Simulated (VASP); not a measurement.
# Sr (Fm-3m) in VASP: further runs, part 2 of 2

VASP 6.6.1.

## (4) Relaxation of cell and atoms, PBE

This run uses another cell than the first one, of 56.32 Å³/atom.

Input file INCAR:

```
SYSTEM = Sr
PREC = Accurate
ENCUT = 600
EDIFF = 1E-6
ISMEAR = -1
SIGMA = 0.1
LREAL = .False.
LASPH = .True.
NELM = 100
ALGO = Normal
ISIF = 3
LWAVE = .False.
LCHARG = .False.
GGA = PE
IBRION = 2
NSW = 80
EDIFFG = -0.01
```

Input file KPOINTS:

```
regular mesh
0
Gamma
  9 9 9
  0 0 0
```

Input file POSCAR:

```
Sr
1.0
    0.0000000000      3.0423500000      3.0423500000
    3.0423500000      0.0000000000      3.0423500000
    3.0423500000      3.0423500000      0.0000000000
Sr
1
Direct
    0.0000000000      0.0000000000      0.0000000000
```

Potentials or basis: VASP PAW PBE potentials, release 64 (Sr_sv).

On the command line:

```sh
> cat potpaw_PBE.64/Sr_sv/POTCAR > POTCAR
> mpirun -np 1 vasp_std > vasp.out
```

OUTCAR:

```text
SYSTEM = Sr
   PREC = Accurate
   ENCUT = 600
   EDIFF = 1E-6
   ISMEAR = -1
   LREAL = .False.
   LASPH = .True.
   NELM = 100
   ISIF = 3
   GGA = PE
   IBRION = 2
   NSW = 80
   EDIFFG = -0.01

 ion  position               nearest neighbor table
   1  0.000  0.000  0.000-

  LATTYP: Found a face centered cubic cell.
 ALAT       =     6.0847000000

  Lattice vectors:

 A1 = (   0.0000000000,   3.0423500000,   3.0423500000)
 A2 = (   3.0423500000,   0.0000000000,   3.0423500000)
 A3 = (   3.0423500000,   3.0423500000,   0.0000000000)

Analysis of symmetry for initial positions (statically):
=====================================================================
 Subroutine PRICEL returns:
 Original cell was already a primitive cell.

 Routine SETGRP: Setting up the symmetry group for a
 face centered cubic supercell.

 Subroutine GETGRP returns: Found 48 space group operations
 (whereof 48 operations were pure point group operations)
 out of a pool of 48 trial point group operations.

The static configuration has the point symmetry O_h .

Analysis of symmetry for dynamics (positions and initial velocities):
=====================================================================
 Subroutine PRICEL returns:
 Original cell was already a primitive cell.

 Routine SETGRP: Setting up the symmetry group for a
 face centered cubic supercell.

 Subroutine GETGRP returns: Found 48 space group operations
 (whereof 48 operations were pure point group operations)
 out of a pool of 48 trial point group operations.

The dynamic configuration has the point symmetry O_h .

 Subroutine INISYM returns: Found 48 space group operations
 (whereof 48 operations are pure point group operations),
 and found     1 'primitive' translations

----------------------------------------------------------------------------------------

                                     Primitive cell

  volume of cell :      56.3193

[... 122 lines left out ...]
   NGX = 17   NGY = 17   NGZ = 17

--------------------------------------- Ionic step        1  -------------------------------------------

 number of electron      10.0000000 magnetization

 Free energy of the ion-electron system (eV)
  ---------------------------------------------------
  ext. energy  EPLUGINS =         0.00000000
  ---------------------------------------------------
  free energy    TOTEN  =        -1.65672508 eV

  energy without entropy =       -1.61091868  energy(sigma->0) =       -1.63382188

------------------------ aborting loop because EDIFF is reached ----------------------------------------

  FORCE on cell =-STRESS in cart. coord.  units (eV):
  Direction    XX          YY          ZZ          XY          YZ          ZX
  --------------------------------------------------------------------------------------
  -------------------------------------------------------------------------------------
  Total       -0.0887128     -0.0887128     -0.0887128      0.0000000      0.0000000      0.0000000
  in kB       -2.5237090     -2.5237090     -2.5237090      0.0000000      0.0000000      0.0000000
  external PRESSURE =      -2.5237090 kB  Pullay stress =       0.0000000 kB
[... 57 lines left out ...]
--------------------------------------- Ionic step        3  -------------------------------------------

 number of electron      10.0000000 magnetization

 Free energy of the ion-electron system (eV)
  ---------------------------------------------------
  ext. energy  EPLUGINS =         0.00000000
  ---------------------------------------------------
  free energy    TOTEN  =        -1.65766232 eV

  energy without entropy =       -1.61238578  energy(sigma->0) =       -1.63502405

 E-fermi :   1.5547     XC(G=0):  -7.3409

 val. band max:        1.5171520411   @ k =  -0.3333   0.4444   0.2222
 cond. band min:       1.6026453203   @ k =  -0.4444   0.2222   0.0000
 fundamental gap:      0.0854932792
 Fermi energy:         1.5546823150

 k-point     1 :       0.0000    0.0000    0.0000
  band No.  band energies     occupation
      1     -35.0501      2.00000
      2     -16.9385      2.00000
      3     -16.9385      2.00000
      4     -16.9385      2.00000
      5      -2.0672      2.00000
      6       3.9144      0.00000
      7       3.9144      0.00000
      8       3.9144      0.00000
      9       5.3768      0.00000
[... 265 lines left out ...]
 k-point    24 :       0.4444    0.4444    0.0000
  band No.  band energies     occupation
      1     -35.0325      2.00000
      2     -17.1153      2.00000
      3     -17.0069      2.00000
      4     -17.0069      2.00000
      5       0.8090      1.99885
      6       1.9611      0.03377
      7       2.6513      0.00003
      8       6.1623      0.00000
      9       6.1623      0.00000

 [... further k-points ...]

------------------------ aborting loop because EDIFF is reached ----------------------------------------

  FORCE on cell =-STRESS in cart. coord.  units (eV):
  Direction    XX          YY          ZZ          XY          YZ          ZX
  --------------------------------------------------------------------------------------
  -------------------------------------------------------------------------------------
  Total        0.0013161      0.0013161      0.0013161      0.0000000      0.0000000     -0.0000000
  in kB        0.0382268      0.0382268      0.0382268      0.0000000      0.0000000     -0.0000000
  external PRESSURE =       0.0382268 kB  Pullay stress =       0.0000000 kB
[... 16 lines left out ...]
  FREE ENERGIE OF THE ION-ELECTRON SYSTEM (eV)
  ---------------------------------------------------
  free  energy   TOTEN  =        -1.6576623200 eV

  energy  without entropy=       -1.6123857759  energy(sigma->0) =       -1.63502405

 reached required accuracy - stopping structural energy minimisation
```

CONTCAR:

```text
Sr
   1.00000000000000
     0.0000000000000000    3.0213375496783086    3.0213375496783086
     3.0213375496783086    0.0000000000000000    3.0213375496783086
     3.0213375496783086    3.0213375496783086    0.0000000000000000
  Sr
     1
Direct
     0.0000000000000000    0.0000000000000000    0.0000000000000000

  0.00000000E+00  0.00000000E+00  0.00000000E+00
```

Run time: 19 s. Hardware: 1 thread of Intel Xeon 8481C, shared host; peak memory 0.21 GiB.

Results:

```yaml
Free_energy: -1.6577 eV
Relaxed_volume: 55.16 Å³/atom
Relaxed_cell: a = 4.273 Å, b = 4.273 Å, c = 4.273 Å, α = 60.00°, β = 60.00°, γ = 60.00°
Space_group_after_relaxing_to_0.1_Å: Fm-3m (No. 225)
Energy_gained_by_relaxing: 0.9 meV/atom
Ionic_steps: 3
Pressure_after_relaxing: 0.0 GPa
```

The path:
```
step  energy change (eV)  largest force (eV/Å)  pressure (GPa)  volume (Å³)
   1              0.0000                0.0000           -0.25        56.32
   2             -0.0008                0.0000           -0.10        55.60
   3             -0.0009                0.0000            0.00        55.16
```

Final structure:
```
CELL_PARAMETERS angstrom
0.00000 3.02134 3.02134
3.02134 0.00000 3.02134
3.02134 3.02134 0.00000
ATOMIC_POSITIONS crystal
Sr 0.00000 0.00000 0.00000
```

## (5) Single point, PBE (50.64 Å³/atom)

This run uses another cell than the first one, of 50.64 Å³/atom.

Input file INCAR:

```
SYSTEM = Sr
PREC = Accurate ; ENCUT = 520
EDIFF = 1E-7 ; ISMEAR = -1
SIGMA = 0.1 ; LREAL = .False.
LASPH = .True. ; NELM = 100
ALGO = Normal ; ISIF = 2
LWAVE = .False. ; LCHARG = .True.
GGA = PE ; LELF = .True.
LVHAR = .True. ; NBANDS = 11
```

Input file KPOINTS:

```
Automatic mesh
0
Gamma
  15 15 15
  0 0 0
```

Input file POSCAR:

```
Sr
1.0
    0.0000000000      2.9363784308      2.9363784308
    2.9363784308      0.0000000000      2.9363784308
    2.9363784308      2.9363784308      0.0000000000
Sr
1
Direct
    0.0000000000      0.0000000000      0.0000000000
```

On the command line:

```sh
> cat potpaw_PBE.64/Sr_sv/POTCAR > POTCAR
> mpirun -np 1 vasp_std > vasp.out
```

Wall time 20 s (1 thread of Intel Xeon 8481C, shared host); peak memory 0.22 GiB.

It converged, with:

| Quantity | Value |
| --- | --- |
| Free energy | -1.6442 eV |
| Pressure | 1.1 GPa |

Levels at points of the mesh, in eV from the Fermi level:
| k point | band 2 | band 3 | band 4 | band 5 | band 6 | band 7 | band 8 | band 9 |
| --- | --- | --- | --- | --- | --- | --- | --- | --- |
| (0.00, 0.00, 0.00) | -18.32 | -18.32 | -18.32 | -3.76 | 2.44 | 2.44 | 2.44 | 4.05 |

## (6) Summary

```csv
task,cell,k mesh,cutoff (eV),pressure (GPa)
single point,"a = 4.270 Å, angles 60.0°, 1 atom",9 × 9 × 9,520,0.0
single point,"a = 4.092 Å, angles 60.0°, 1 atom",15 × 15 × 15,520,1.9
relaxation of cell and atoms,"relaxed from a = 4.303 Å, angles 60.0°, 1 atom",9 × 9 × 9,600,0.0
single point,"a = 4.153 Å, angles 60.0°, 1 atom",15 × 15 × 15,520,1.1
```

Alike in all rows: level PBE; potentials or basis VASP PAW PBE potentials, release 64 (Sr_sv); no spin polarisation; smearing fermi-dirac 0.1 eV.

Total energies depend on the potentials used, so only differences within one code and one set of settings carry meaning.
